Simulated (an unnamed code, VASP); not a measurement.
**AlAs in VASP and in the unnamed code**

File POSCAR:

```
AlAs
1.0
    0.0000000000      2.8135625100      2.8135625100
    2.8135625100      0.0000000000      2.8135625100
    2.8135625100      2.8135625100      0.0000000000
Al As
1 1
Direct
    0.0000000000      0.0000000000      0.0000000000
    0.2500000000      0.2500000000      0.2500000000
```

INCAR.step1

```
SYSTEM = AlAs
PREC = Accurate
ENCUT = 550
ISMEAR = -1
SIGMA = 0.1
LREAL = .False.
LASPH = .True.
NELM = 120
NBANDS = 11
GGA = PE
ALGO = Normal
EDIFF = 1E-5
LWAVE = .True.
LCHARG = .False.
GGA_COMPAT = .False.
```

File INCAR.step2:

```
SYSTEM = AlAs
PREC = Accurate
ENCUT = 550
EDIFF = 1E-6
ISMEAR = -1
SIGMA = 0.1
LREAL = .False.
LASPH = .True.
NELM = 120
ALGO = Normal
ISIF = 2
LWAVE = .False.
LCHARG = .False.
METAGGA = R2SCAN
LMIXTAU = .True.
NBANDS = 11
ISTART = 1
GGA_COMPAT = .False.
```

KPOINTS

```
regular mesh
0
Gamma
  8 8 8
  0 0 0
```

Input for the unnamed code:

```yaml
crystal:
  lattice:
    - [0.0, 2.81356251, 2.81356251]
    - [2.81356251, 0.0, 2.81356251]
    - [2.81356251, 2.81356251, 0.0]
  atoms:
    - { symbol: Al, position: [0.0, 0.0, 0.0] }
    - { symbol: As, position: [0.25, 0.25, 0.25] }
  symmetry: { tolerance: 0.0003 }
kpoints:
  mp_grid: { grid: [8, 8, 8], shift: [0, 0, 0] }
  band_path:
    path:
      - [0.0, 0.0, 0.0]
      - [-0.5, -0.5, 0.0]
      - [-0.375, -0.375, 0.25]
      - [-0.375, 0.0, 0.375]
      - [0.0, 0.0, 0.0]
      - [0.0, 0.0, 0.5]
      - [-0.5, -0.25, 0.25]
      - [-0.5, -0.5, 0.0]
    npoints: 8
magnetization:
  spin_polarized: false
scf:
  occupations: { method: fermi_dirac }
  lower_state_search: "off"
  max_iter: 200
hamiltonian:
  pseudopotentials: { kind: paw }
  xc: r2scan
basis:
  ecutwfc: 500
  fft_grid_basis: typed
output:
  forces: true
  stress: true
  eigenvalues: true
  bader: true
  populations: true
  elf: true
  write_potential: true
  volumetric_format: npy
  dos:
    e_range: [-12, 8]
    de: 0.05
    projected: { site_lists: { Al: [Al], As: [As] } }
checkpoint:
  read: saved_state
```

Alike in both runs: task single point; functional r2SCAN; k mesh 8 × 8 × 8; no spin polarisation.

|  | VASP | unnamed code |
| --- | --- | --- |
| version | VASP 6.6.1 | unnamed code |
| potentials or method | VASP PAW PBE potentials, release 64 (Al, As) | PAW plane waves |
| plane-wave cutoff (eV) | 550 | 500 |
| occupations | fermi-dirac, width 0.1 eV | fermi-dirac |
| valence electrons in the cell | 8 | 18 |

|  | VASP | unnamed code | unnamed code less VASP |
| --- | --- | --- | --- |
| pressure (GPa) | 2.1 | 2.2 | +0.03 |

VASP's potentials were made for PBE, not for r2SCAN. VASP's potentials hold 8 valence electrons a cell and the unnamed code's 18, so a difference there can come from the potentials and not from the codes.
